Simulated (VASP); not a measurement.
# Mo4N in VASP: a series of runs

Runs on Mo4N. Level: PBEsol. Tasks: single point.

Everything below comes from runs of VASP 6.6.1. Logs are shortened: lines on timing, memory, paths and dates and some standing lists are left out, and cuts for length are marked.

## 1. The cell of the first run

The cell holds a slab with vacuum, 5 atoms: a = 3.129 Å, b = 3.129 Å, c = 20.043 Å, α = 90.00°, β = 90.00°, γ = 90.00°.

## 2. Single point, PBEsol

INCAR

```
ALGO = Normal ; DIPOL = 0.5 0.5 0.354
EDIFF = 1E-6 ; ENCUT = 520
GGA = PS ; IDIPOL = 3
ISIF = 2 ; ISMEAR = 0
LASPH = T ; LCHARG = F
LDIPOL = T ; LREAL = F
LWAVE = F ; NBANDS = 38
NELM = 100 ; PREC = Accurate
SIGMA = 0.1
```

KPOINTS

```
k-points
0
Gamma
  9 9 1
```

POSCAR

```
Mo4N
1.0
    3.1294301619      0.0000000000      0.0000000000
    0.0000000000      3.1294301619      0.0000000000
    0.0000000000      0.0000000000     20.0433475232
Mo N
4 1
Direct
    0.5000000000      0.5000000000      0.1995674622
    0.0000000000      0.0000000000      0.2776340167
    0.5000000000      0.5000000000      0.3579998484
    0.0000000000      0.0000000000      0.4262435461
    0.0000000000      0.0000000000      0.5106436577
```

Potentials or basis: VASP PAW PBE potentials, release 64 (Mo_sv, N).

The run is started by

```
$ cat potpaw_PBE.64/Mo_sv/POTCAR potpaw_PBE.64/N/POTCAR > POTCAR
$ mpirun -np 1 vasp_std > vasp.out
```

OUTCAR:

```text
EDIFF = 1E-6
   ENCUT = 520
   GGA = PS
   ISIF = 2
   ISMEAR = 0
   LASPH = T
   LREAL = F
   NELM = 100
   PREC = Accurate

 ion  position               nearest neighbor table
   1  0.500  0.500  0.200-   2 2.71   2 2.71   2 2.71   2 2.71   3 3.18
   2  0.000  0.000  0.278-   1 2.71   1 2.71   1 2.71   1 2.71   3 2.74   3 2.74   3 2.74   3 2.74
                             4 2.98
   3  0.500  0.500  0.358-   4 2.60   4 2.60   4 2.60   4 2.60   2 2.74   2 2.74   2 2.74   2 2.74
                             1 3.18
   4  0.000  0.000  0.426-   5 1.69   3 2.60   3 2.60   3 2.60   3 2.60   2 2.98
   5  0.000  0.000  0.511-   4 1.69

  LATTYP: Found a simple tetragonal cell.
 ALAT       =     3.1294301619
 C/A-ratio  =     6.4047914433

  Lattice vectors:

 A1 = (   3.1294301619,   0.0000000000,   0.0000000000)
 A2 = (   0.0000000000,   3.1294301619,   0.0000000000)
 A3 = (   0.0000000000,   0.0000000000,  20.0433475232)

Analysis of symmetry for initial positions (statically):
=====================================================================
 Subroutine PRICEL returns:
 Original cell was already a primitive cell.

 Routine SETGRP: Setting up the symmetry group for a
 simple tetragonal supercell.

 Subroutine GETGRP returns: Found  8 space group operations
 (whereof  8 operations were pure point group operations)
 out of a pool of 16 trial point group operations.

The static configuration has the point symmetry C_4v.

Analysis of symmetry for dynamics (positions and initial velocities):
=====================================================================
 Subroutine PRICEL returns:
 Original cell was already a primitive cell.

 Routine SETGRP: Setting up the symmetry group for a
 simple tetragonal supercell.

 Subroutine GETGRP returns: Found  8 space group operations
 (whereof  8 operations were pure point group operations)
 out of a pool of 16 trial point group operations.

The dynamic configuration has the point symmetry C_4v.

 Subroutine INISYM returns: Found  8 space group operations
 (whereof  8 operations are pure point group operations),
 and found     1 'primitive' translations

----------------------------------------------------------------------------------------

                                     Primitive cell

  volume of cell :     196.2912

[... 90 lines left out ...]
   ISIF   =      2    stress and relaxation
   ISYM   =      2    0-nonsym 1-usesym 2-fastsym
   POTIM  = 0.5000    time-step for ionic-motion
   TEBEG  =    0.0;   TEEND  =   0.0 temperature during run
   PSTRESS=    0.0 pullay stress
   NELECT =      61.0000    total number of electrons
   NUPDOWN=      -1.0000    fix difference up-down
   EMIN   =  10.00;   EMAX   =-10.00  energy-range for DOS
   EFERMI =   0.00;   METHOD = LEGACY
   ISMEAR =     0;   SIGMA  =   0.10  broadening in eV -4-tet -1-fermi 0-gaus
   EFERMI_NEDOS =   21; number of points for ismear=-14 and -15
   IALGO  =     38    algorithm
   IMIX   =      4    mixing-type and parameters
     AMIX     =   0.40;   BMIX     =  1.00
     AMIX_MAG =   1.60;   BMIX_MAG =  1.00
  volume/ion in A,a.u.               =      39.26       264.93
  Fermi-wavevector in a.u.,A,eV,Ry     =   1.108880  2.095479 16.729923  1.229615
  Thomas-Fermi vector in A             =   2.245413
   LORBIT       =      0    0 simple, 1 ext, 2 COOP (PROOUT), +10 PAW based schemes
   GGA     = PS    functional components
   LHFCALC =     F    Hartree Fock is set to
   AEXX    =    0.0000 exact exchange contribution
   IVDW    =     0    specifies the selected vdW correction
   LEPSILON=     F    determine dielectric tensor
   LRPA    =     F    only Hartree local field effects (RPA)
 non-spin polarized calculation
 Gauss-broadening in eV      SIGMA  =   0.10
  energy-cutoff  :      520.00
  volume of cell :      196.29
 maximum number of plane-waves:      5322
 NGX is ok and might be reduce to    24

 dipolmoment           0.000000      0.000000     -0.300681 electrons x Angstroem

 number of electron      60.9999997 magnetization

 dipolmoment           0.000000      0.000000      0.221453 electrons x Angstroem

 Free energy of the ion-electron system (eV)
  ---------------------------------------------------
  ext. energy  EPLUGINS =         0.00000000
  ---------------------------------------------------
  free energy    TOTEN  =       -50.05314568 eV

  energy without entropy =      -50.02343875  energy(sigma->0) =      -50.03829221

 E-fermi :   0.0662     XC(G=0):  -5.8101

 val. band max:        0.0498064731   @ k =   0.4444   0.4444   0.0000
 cond. band min:       0.1284868429   @ k =   0.3333   0.2222   0.0000
 fundamental gap:      0.0786803698
 Fermi energy:         0.0662075318

 k-point     1 :       0.0000    0.0000    0.0000
  band No.  band energies     occupation
      1     -60.7752      2.00000
      2     -60.5172      2.00000
      3     -60.4198      2.00000
      4     -59.8871      2.00000
      5     -35.0933      2.00000
      6     -34.9734      2.00000
[... 604 lines left out ...]
     37       2.9176      0.00000
     38       3.1537      0.00000

------------------------ aborting loop because EDIFF is reached ----------------------------------------

 vacuum level on the upper side and lower side of the slab       (xc-potential included)         1.981        -2.007

  FORCE on cell =-STRESS in cart. coord.  units (eV):
  Direction    XX          YY          ZZ          XY          YZ          ZX
  --------------------------------------------------------------------------------------
  -------------------------------------------------------------------------------------
  Total       -1.6153404     -1.6153404      1.5019313      0.0000000      0.0000000      0.0000000
  in kB      -13.1848093    -13.1848093     12.2591362      0.0000000      0.0000000      0.0000000
  external PRESSURE =      -4.7034941 kB  Pullay stress =       0.0000000 kB

 VOLUME and BASIS-vectors are now :
 -----------------------------------------------------------------------------
  energy-cutoff  :      520.00
  volume of cell :      196.29
      direct lattice vectors                 reciprocal lattice vectors
     3.129430162  0.000000000  0.000000000     0.319546994  0.000000000  0.000000000
     0.000000000  3.129430162  0.000000000     0.000000000  0.319546994  0.000000000
     0.000000000  0.000000000 20.043347523     0.000000000  0.000000000  0.049891866

 POSITION                                       TOTAL-FORCE (eV/Angst)
 -----------------------------------------------------------------------------------
      1.56472      1.56472      4.00000        -0.000000      0.000000      1.693526
      0.00000      0.00000      5.56472        -0.000000      0.000000     -1.791433
      1.56472      1.56472      7.17552        -0.000000      0.000000     -2.672263
      0.00000      0.00000      8.54335         0.000000      0.000000      2.631469
      0.00000      0.00000     10.23501        -0.000000      0.000000      0.138700
 -----------------------------------------------------------------------------------
    total drift:                                0.000000     -0.000000      0.000958

  FREE ENERGIE OF THE ION-ELECTRON SYSTEM (eV)
  ---------------------------------------------------
  free  energy   TOTEN  =       -50.0531456786 eV

  energy  without entropy=      -50.0234387462  energy(sigma->0) =      -50.03829221

 vacuum level on the upper side and lower side of the slab         8.206         3.992
```

stdout:

```text
POSCAR found type information on POSCAR MoN
 POSCAR found :  2 types and       5 ions
 scaLAPACK will be used
 -----------------------------------------------------------------------------
|                                                                             |
|                                                                             |
|     You enforced a specific xc type in the INCAR file but a different       |
|     I HOPE YOU KNOW WHAT YOU ARE DOING!                                     |
|                                                                             |
 -----------------------------------------------------------------------------

 LDA part: xc-table for (Slater+PW92), standard interpolation
 POSCAR, INCAR and KPOINTS ok, starting setup
 FFT: planning ... GRIDC
 FFT: planning ... GRID_SOFT
 FFT: planning ... GRID
 WAVECAR not read
 entering main loop
```

It took 4.4 min on 1 thread of AMD EPYC 7R13, shared host; peak memory 0.32 GiB.

Results:

```yaml
Free_energy: -50.0531 eV
Largest_force: 2.672 eV/Å
Band_gap_on_the_k_mesh: zero (an odd number of electrons rules out a gap without spin polarisation)
```

Forces in eV/Å, atoms in the order of the input:
```
Mo   0.000  0.000  1.694
Mo   0.000  0.000 -1.791
Mo   0.000  0.000 -2.672
Mo   0.000  0.000  2.631
N    0.000  0.000  0.139
```

Levels at points of the mesh, in eV from the Fermi level:
| k point | band 28 | band 29 | band 30 | band 31 | band 32 | band 33 | band 34 | band 35 |
| --- | --- | --- | --- | --- | --- | --- | --- | --- |
| (0.00, 0.00, 0.00) | -0.85 | -0.71 | -0.70 | -0.06 | 0.26 | 0.26 | 0.50 | 1.44 |

Caveat: the PAW data sets were made with another functional, which shifts forces and pressure a little.

## 3. Single point, PBEsol

INCAR

```
  PREC = Accurate
  ENCUT = 520
  EDIFF = 1E-6
  ISMEAR = 0
  SIGMA = 0.1
  LREAL = False
  LASPH = True
  NELM = 100
  ALGO = Normal
  ISIF = 2
  LWAVE = False
  LCHARG = False
  LDIPOL = True
  IDIPOL = 3
  DIPOL = 0.5 0.5 0.344
  GGA = PS
  NBANDS = 38
```

KPOINTS

```
Automatic mesh
0
Gamma
  9 9 1
```

Edit POSCAR of step 2 so:

```diff
@@ -12,2 +12,2 @@
     0.0000000000      0.0000000000      0.4262435461
-    0.0000000000      0.0000000000      0.5106436577
+    0.5000000000      0.5000000000      0.4568355898
```

Potentials or basis: VASP PAW PBE potentials, release 64 (Mo_sv, N).

The run is started by

```
$ cat potpaw_PBE.64/Mo_sv/POTCAR potpaw_PBE.64/N/POTCAR > POTCAR
$ mpirun -np 1 vasp_std > vasp.out
```

It took 3.2 min on 1 thread of AMD EPYC 7R13, shared host; peak memory 0.32 GiB.

Results (log left out):

```
Free energy            : -52.3452 eV
Largest force          : 5.003 eV/Å
Band gap on the k mesh : zero (an odd number of electrons rules out a gap without spin polarisation)
```

Forces on the atoms (eV/Å):
```
Mo   0.000  0.000  1.519
Mo   0.000  0.000 -1.639
Mo   0.000  0.000 -4.942
Mo   0.000  0.000  5.003
N    0.000  0.000  0.059
```

Levels at points of the mesh, in eV from the Fermi level:
```
           k point  band 29  band 30  band 31  band 32  band 33  band 34
(0.00, 0.00, 0.00)    -1.34    -0.69    -0.69    -0.08     0.08     0.31
```

Caveat: the PAW data sets were made with another functional, which shifts forces and pressure a little.

The gap in the log of VASP goes by the Fermi energy; the results here count the filled bands.